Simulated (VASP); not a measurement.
# In (P6_3/mmc) in VASP: notebook, part 2 of 2

VASP 6.6.1. Earlier steps stand in the parts before.

## (3) Single point, PBEsol

This run uses another cell than the first one, of 20.27 Å³/atom.

INCAR

```
PREC     = Accurate       # precision mode
ENCUT    = 500            # plane-wave cutoff, eV
EDIFF    = 1E-6           # SCF threshold, eV
ISMEAR   = -1             # smearing method
SIGMA    = 0.1            # smearing width, eV
LREAL    = F              # projectors in reciprocal space
LASPH    = T              # aspherical terms in the spheres
NELM     = 120            # most SCF steps
ALGO     = Normal         # electronic algorithm
ISIF     = 2              # what is computed and relaxed
LWAVE    = F              # write WAVECAR
LCHARG   = F              # write CHGCAR
GGA      = PS             # functional
NBANDS   = 20             # bands
GGA_COMPAT= F
```

KPOINTS

```
regular mesh
0
Gamma
  6 6 3
```

POSCAR

```
In
1.0
    3.0827406837     -0.0000002668      0.0000000000
   -1.5413701108      2.6697318787      0.0000000000
    0.0000000000      0.0000000000      4.9246448469
In
2
Direct
    0.3333333333      0.6666666667      0.2500000000
    0.6666666667      0.3333333333      0.7500000000
```

Potentials or basis: VASP PAW PBE potentials, release 64 (In_d).

Started as:

```console
$ cat potpaw_PBE.64/In_d/POTCAR > POTCAR
$ mpirun -np 1 vasp_std > vasp.out
```

OUTCAR:

```text
PREC = Accurate
   ENCUT = 500
   EDIFF = 1E-6
   ISMEAR = -1
   LREAL = F
   LASPH = T
   NELM = 120
   ISIF = 2
   GGA = PS

 ion  position               nearest neighbor table
   1  0.333  0.667  0.250-   2 3.04   2 3.04   2 3.04   2 3.04   2 3.04   2 3.04
   2  0.667  0.333  0.750-   1 3.04   1 3.04   1 3.04   1 3.04   1 3.04   1 3.04

  LATTYP: Found a hexagonal cell.
 ALAT       =     3.0827406837
 C/A-ratio  =     1.5974891670

  Lattice vectors:

[... 497 lines left out ...]

------------------------ aborting loop because EDIFF is reached ----------------------------------------

  FORCE on cell =-STRESS in cart. coord.  units (eV):
  Direction    XX          YY          ZZ          XY          YZ          ZX
  --------------------------------------------------------------------------------------
  -------------------------------------------------------------------------------------
  Total        5.0635986      5.0635986      5.0605508     -0.0000000      0.0000000      0.0000000
  in kB      200.1660020    200.1660020    200.0455227     -0.0000000      0.0000000      0.0000000
  external PRESSURE =     200.1258423 kB  Pullay stress =       0.0000000 kB

 VOLUME and BASIS-vectors are now :
 -----------------------------------------------------------------------------
  energy-cutoff  :      500.00
  volume of cell :       40.53
      direct lattice vectors                 reciprocal lattice vectors
     3.082740684 -0.000000267  0.000000000     0.324386691  0.187284706  0.000000000
    -1.541370111  2.669731879  0.000000000     0.000000032  0.374569468  0.000000000
     0.000000000  0.000000000  4.924644847     0.000000000  0.000000000  0.203060328

 POSITION                                       TOTAL-FORCE (eV/Angst)
 -----------------------------------------------------------------------------------
      0.00000      1.77982      1.23116         0.000000      0.000000      0.000000
      1.54137      0.88991      3.69348        -0.000000     -0.000000      0.000000
 -----------------------------------------------------------------------------------
    total drift:                                0.000000     -0.000000      0.000000

  FREE ENERGIE OF THE ION-ELECTRON SYSTEM (eV)
  ---------------------------------------------------
  free  energy   TOTEN  =        -5.4318969488 eV

  energy  without entropy=       -5.3843114130  energy(sigma->0) =       -5.40810418
```

Wall time 8.3 s (1 thread of Intel Xeon (Emerald Rapids), shared host); peak memory 0.15 GiB.

Results:

```yaml
Free_energy: -5.4319 eV
Pressure: 20.0 GPa
Band_gap_on_the_k_mesh: zero (bands 13 and 14 overlap by 4.41 eV)
```

Caveat: the k points lie up to 0.43 Å⁻¹ apart, too coarse for converged energies and pressures of a metal; the PAW data sets were made with another functional, which shifts forces and pressure a little; spin-orbit coupling is left out, which moves the levels of the heavy elements.

## (4) Relaxation of cell and atoms, PBEsol

This run uses another cell than the first one, of 26.54 Å³/atom.

INCAR

```
PREC     = Accurate       # precision mode
ENCUT    = 500            # plane-wave cutoff, eV
EDIFF    = 1E-7           # SCF threshold, eV
ISMEAR   = -1             # smearing method
SIGMA    = 0.1            # smearing width, eV
LREAL    = F              # projectors in reciprocal space
LASPH    = T              # aspherical terms in the spheres
NELM     = 120            # most SCF steps
ALGO     = Normal         # electronic algorithm
ISIF     = 3              # what is computed and relaxed
LWAVE    = F              # write WAVECAR
LCHARG   = F              # write CHGCAR
GGA      = PS             # functional
IBRION   = 2              # ionic algorithm
NSW      = 80             # ionic steps
EDIFFG   = -0.01          # ionic threshold
GGA_COMPAT= F            
NELMIN   = 4
```

KPOINTS is that of step 3.

POSCAR

```
In
1.0
    3.3354850000      0.0000000000      0.0000000000
   -1.6677420000      2.8886150000      0.0000000000
    0.0000000000      0.0000000000      5.5091430000
In
2
Direct
    0.3333333333      0.6666666667      0.2500000000
    0.6666666667      0.3333333333      0.7500000000
```

Started as:

```console
$ cat potpaw_PBE.64/In_d/POTCAR > POTCAR
$ mpirun -np 1 vasp_std > vasp.out
```

It took 35 s on 1 thread of Intel Xeon 8481C, shared host; peak memory 0.16 GiB.

The run converged. Its results:

```
Free energy                           : -5.9850 eV
Relaxed volume                        : 25.80 Å³/atom
Relaxed cell                          : a = 3.365 Å, b = 3.365 Å, c = 5.262 Å, α = 90.00°, β = 90.00°, γ = 120.00°
Space group after relaxing (to 0.1 Å) : P6_3/mmc (No. 194)
Energy gained by relaxing             : 18.0 meV/atom
Ionic steps                           : 5
Pressure after relaxing               : 0.0 GPa
Band gap on the k mesh                : zero (bands 13 and 14 overlap by 3.21 eV)
```

Step by step:
```csv
step,energy change (eV),largest force (eV/Å),pressure (GPa),volume (Å³)
1,0.0000,0.0000,-1.11,53.08
2,-0.0319,0.0000,-0.11,51.66
3,-0.0349,0.0000,0.34,51.20
4,-0.0350,0.0000,0.44,51.11
5,-0.0360,0.0000,0.03,51.60
```

Final structure:
```yaml
crystal:
  lattice:
    - [3.36519, 0.00000, 0.00000]
    - [-1.68259, 2.91434, 0.00000]
    - [0.00000, 0.00000, 5.26188]
  atoms:
    - { symbol: In, position: [0.33333, 0.66667, 0.25000] }
    - { symbol: In, position: [0.66667, 0.33333, 0.75000] }
```

Levels at points of the mesh, in eV from the Fermi level:
| k point | band 9 | band 10 | band 11 | band 12 | band 13 | band 14 | band 15 | band 16 | band 17 |
| --- | --- | --- | --- | --- | --- | --- | --- | --- | --- |
| (0.00, 0.00, 0.00) | -14.25 | -14.25 | -9.69 | -3.88 | -3.33 | 7.81 | 7.81 | 9.80 | 9.80 |
| (0.50, 0.00, 0.00) | -14.23 | -14.22 | -5.15 | -4.38 | 0.49 | 0.73 | 0.88 | 3.00 | 3.63 |

Caveat: the k points lie up to 0.40 Å⁻¹ apart in the final cell, too coarse for converged energies and pressures of a metal; the PAW data sets were made with another functional, which shifts forces and pressure a little; spin-orbit coupling is left out, which moves the levels of the heavy elements.

## (5) Single point, PBEsol

This run uses another cell than the first one, of 17.97 Å³/atom.

INCAR

```
ALGO = Normal
EDIFF = 1E-6
ENCUT = 500
GGA = PS
GGA_COMPAT = F
ISIF = 2
ISMEAR = -1
LASPH = T
LCHARG = T
LELF = T
LREAL = F
LVHAR = T
LWAVE = F
NBANDS = 20
NELM = 120
PREC = Accurate
SIGMA = 0.1
```

KPOINTS

```
k-points
0
Gamma
  6 6 3
```

POSCAR

```
In
1.0
    2.9479621685     -0.0000002551      0.0000000000
   -1.4739808633      2.5530102549      0.0000000000
    0.0000000000      0.0000000000      4.7749442643
In
2
Direct
    0.3333333333      0.6666666667      0.2500000000
    0.6666666667      0.3333333333      0.7500000000
```

Started as:

```console
$ cat potpaw_PBE.64/In_d/POTCAR > POTCAR
$ mpirun -np 1 vasp_std > vasp.out
```

Wall time 9.3 s (1 thread of Intel Xeon 8481C, shared host); peak memory 0.15 GiB.

It converged, with:

```yaml
Free_energy: -4.5947 eV
Pressure: 40.1 GPa
Band_gap_on_the_k_mesh: zero (bands 13 and 14 overlap by 4.87 eV)
```

Levels at points of the mesh, in eV from the Fermi level:
```csv
k point,band 10,band 11,band 12,band 13,band 14,band 15,band 16,band 17
"(0.00, 0.00, 0.00)",-14.80,-13.02,-5.62,-4.62,10.78,10.78,11.16,12.74
"(0.50, 0.00, 0.00)",-14.69,-6.15,-6.08,0.31,0.46,1.52,3.18,4.42
```

Caveat: the k points lie up to 0.44 Å⁻¹ apart, too coarse for converged energies and pressures of a metal; the PAW data sets were made with another functional, which shifts forces and pressure a little; spin-orbit coupling is left out, which moves the levels of the heavy elements.

## (6) Relaxation of cell and atoms, PBEsol, target pressure 60 GPa, at which the enthalpy is minimised

This run uses another cell than the first one, of 26.54 Å³/atom.

INCAR

```
ALGO = Normal ; EDIFF = 1E-7
EDIFFG = -0.01 ; ENCUT = 500
GGA = PS ; GGA_COMPAT = F
IBRION = 2 ; ISIF = 3
ISMEAR = -1 ; LASPH = T
LCHARG = F ; LREAL = F
LWAVE = F ; NELM = 120
NELMIN = 4 ; NSW = 80
PREC = Accurate ; PSTRESS = 600.0
SIGMA = 0.1
```

KPOINTS is that of step 5.

POSCAR

```
In
1.0
    3.3354850000      0.0000000000      0.0000000000
   -1.6677420000      2.8886150000      0.0000000000
    0.0000000000      0.0000000000      5.5091430000
In
2
Direct
    0.3333333333      0.6666666667      0.2500000000
    0.6666666667      0.3333333333      0.7500000000
```

Potentials or basis: VASP PAW PBE potentials, release 64 (In_d).

Started as:

```console
$ cat potpaw_PBE.64/In_d/POTCAR > POTCAR
$ mpirun -np 1 vasp_std > vasp.out
```

Wall time 69 s (1 thread of Intel Xeon 8481C, shared host); peak memory 0.19 GiB.

Results (log left out):

* Free energy: -3.7306 eV
* Relaxed volume: 16.56 Å³/atom
* Relaxed cell: a = 2.856 Å, b = 2.856 Å, c = 4.689 Å, α = 90.00°, β = 90.00°, γ = 120.00°
* Space group after relaxing (to 0.1 Å): P6_3/mmc (No. 194)
* Energy change on relaxing (the run minimises the enthalpy): +1109.2 meV/atom
* Ionic steps: 11
* Pressure after relaxing: 60.0 GPa
* Band gap on the k mesh: zero (bands 13 and 14 overlap by 4.99 eV)

Stress tensor (GPa, compression positive):
```
59.95  0.00  0.00
 0.00 59.95  0.00
 0.00  0.00 60.05
```

The path:
| step | energy change (eV) | largest force (eV/Å) | pressure (GPa) | volume (Å³) |
| --- | --- | --- | --- | --- |
| 1 | 0.0000 | 0.0000 | -1.11 | 53.08 |
| 2 | 219.0125 | 0.0000 | 8741.12 | 7.10 |
| 3 | 0.0086 | 0.0000 | 2.26 | 49.28 |
| 4 | 0.0867 | 0.0000 | 6.41 | 46.24 |
| 5 | 4.0200 | 0.0000 | 102.00 | 29.48 |
| 6 | 1.7441 | 0.0000 | 49.19 | 34.51 |
| 7 | 2.1507 | 0.0000 | 58.60 | 33.30 |
| 8 | 2.2761 | 0.0000 | 61.47 | 32.97 |
| 9 | 2.0475 | 0.0000 | 56.01 | 33.59 |
| 10 | 2.2038 | 0.0000 | 59.76 | 33.16 |
| 11 | 2.2184 | 0.0000 | 59.98 | 33.12 |

Final structure:
```
In
1.0
     2.85573    0.00000    0.00000
    -1.42787    2.47314    0.00000
     0.00000    0.00000    4.68894
In
2
Direct
  0.33333 0.66667 0.25000
  0.66667 0.33333 0.75000
```

Levels at points of the mesh, in eV from the Fermi level:
| k point | band 11 | band 12 | band 13 | band 14 | band 15 | band 16 |
| --- | --- | --- | --- | --- | --- | --- |
| (0.00, 0.00, 0.00) | -13.94 | -6.29 | -4.88 | 11.22 | 11.66 | 11.66 |
| (0.50, 0.00, 0.00) | -6.63 | -6.28 | 0.15 | 0.34 | 1.75 | 3.22 |

Caveat: the k points lie up to 0.45 Å⁻¹ apart in the final cell, too coarse for converged energies and pressures of a metal; the cell is relaxed towards a set pressure, so the run minimises the enthalpy, not the energy; the volume moved by over 15 % at a fixed basis, so the end points are rough; the PAW data sets were made with another functional, which shifts forces and pressure a little; spin-orbit coupling is left out, which moves the levels of the heavy elements.

## (7) Summary

```tsv
task	cell	gap on the mesh (eV)	pressure (GPa)
single point	a = 3.367, b = 3.367, c = 5.262 Å, angles 90.0, 90.0, 120.0°, 2 atoms	none	0.0
single point	a = 3.083, b = 3.083, c = 4.925 Å, angles 90.0, 90.0, 120.0°, 2 atoms	none	20.0
relaxation of cell and atoms	relaxed from a = 3.335, b = 3.335, c = 5.509 Å, angles 90.0, 90.0, 120.0°, 2 atoms	none	0.0
single point	a = 2.948, b = 2.948, c = 4.775 Å, angles 90.0, 90.0, 120.0°, 2 atoms	none	40.1
relaxation of cell and atoms	relaxed to 60 GPa from a = 3.335, b = 3.335, c = 5.509 Å, angles 90.0, 90.0, 120.0°, 2 atoms	none	60.0
```

Alike in all rows: level PBEsol; potentials or basis VASP PAW PBE potentials, release 64 (In_d); no spin polarisation; k mesh 6 × 6 × 3; cutoff (eV) 500; smearing fermi-dirac 0.1 eV.

Caveats: all runs use coarse meshes; the PAW data sets were made with another functional, which shifts forces and pressure a little; spin-orbit coupling is left out, which moves the levels of the heavy elements; the cell is relaxed towards a set pressure, so the run minimises the enthalpy, not the energy (at least some runs); the volume moved by over 15 % at a fixed basis, so the end points are rough (at least some runs).

Total energies depend on the potentials used, so only differences within one code and one set of settings carry meaning.
